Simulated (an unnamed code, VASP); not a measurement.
**C: VASP beside the unnamed code**

The input POSCAR:

```
C
1.0
    2.1273203072     -1.2282824400      0.0000000000
    2.1273203072      1.2282824400      0.0000000000
   -1.3790696309      0.0000000000      3.5028300786
C
2
Direct
    0.1666444700      0.1666444700      0.9999069600
    0.8333555300      0.8333555300      0.0000930400
```

Contents of INCAR.step1:

```
  PREC = Accurate
  ENCUT = 600
  EDIFF = 1E-5
  ISMEAR = -1
  SIGMA = 0.05
  LREAL = F
  LASPH = T
  NELM = 60
  ALGO = Normal
  LWAVE = T
  LCHARG = F
  GGA = PE
  NBANDS = 11
```

The input INCAR.step2:

```
  PREC = Accurate
  ENCUT = 600
  EDIFF = 1E-7
  ISMEAR = -1
  SIGMA = 0.05
  LREAL = F
  LASPH = T
  NELM = 60
  ALGO = Normal
  ISIF = 3
  LWAVE = F
  LCHARG = F
  GGA = PE
  LHFCALC = T
  AEXX = 0.25
  PRECFOCK = Normal
  IBRION = 2
  NSW = 60
  EDIFFG = -0.01
  ISTART = 1
```

KPOINTS

```
Automatic mesh
0
Gamma
  7 7 4
```

input.yaml

```yaml
crystal:
  lattice:
    - [2.1273203072, -1.22828244, 0.0]
    - [2.1273203072, 1.22828244, 0.0]
    - [-1.3790696309, 0.0, 3.5028300786]
  atoms:
    - { symbol: C, position: [0.16664447, 0.16664447, 0.99990696] }
    - { symbol: C, position: [0.83335553, 0.83335553, 9.304e-05] }
hamiltonian:
  xc: pbe0
  pseudopotentials: { kind: paw }
kpoints:
  mp_grid: { grid: [7, 7, 4] }
scf:
  occupations: { method: fermi_dirac, width: 0.05 }
output:
  forces: true
  stress: true
  eigenvalues: true
relax:
  f_tol: 0.01
  max_steps: 40
  cell: { stress_tol: 0.05 }
```

Alike in both runs: task relaxation of cell and atoms; functional PBE0; k mesh 7 × 7 × 4; occupations fermi-dirac, width 0.05 eV; no spin polarisation.

|  | VASP | unnamed code |
| --- | --- | --- |
| version | VASP 6.6.1 | unnamed code |
| potentials or method | VASP PAW PBE potentials, release 64 (C) | unnamed-code PAW |
| plane-wave cutoff (eV) | 600 | 420 |
| valence electrons in the cell | 8 | 8 |

The unnamed code gave:

- gap on the k mesh at the Fermi level, each at its own relaxed structure (eV): 4.02
- relaxed volume (Å³/atom): 10.69
- relaxed length of the cell vector where the two differ most in proportion (Å): 4.347

Question: Estimate VASP's values.

Answer: gap on the k mesh at the Fermi level, each at its own relaxed structure (eV): 3.92; relaxed volume (Å³/atom): 10.05; relaxed length of the cell vector where the two differ most in proportion (Å): 4.114.

One of these differences is far larger than is usual between the two programs; its cause wasn't traced.

The k mesh is coarse, so the values compare programs but aren't converged. Noted on the unnamed code's run: the volume moved by over 15 %; odd divisions of the mesh miss points on the zone boundary, where band edges often lie, so the gap on the mesh can be too wide; the plane-wave basis is chosen anew once the cell has moved, so the energies of steps on either side of that aren't comparable.

How long it took:

- unnamed code: 178 s of wall time on 2 threads of an Intel Xeon Platinum 8259CL (Skylake/Cascade Lake), started by `dft run input.yaml --threads 2 --pin off --max-ram 5632MiB --backend cpu --events-out ev --progress --plain --runs-dir out`.

Each run was timed once on a shared host, so it is rough. The unnamed code's time covers its whole relaxation, of 21 steps. The unnamed code was a development build. These times show the scale of the cost.
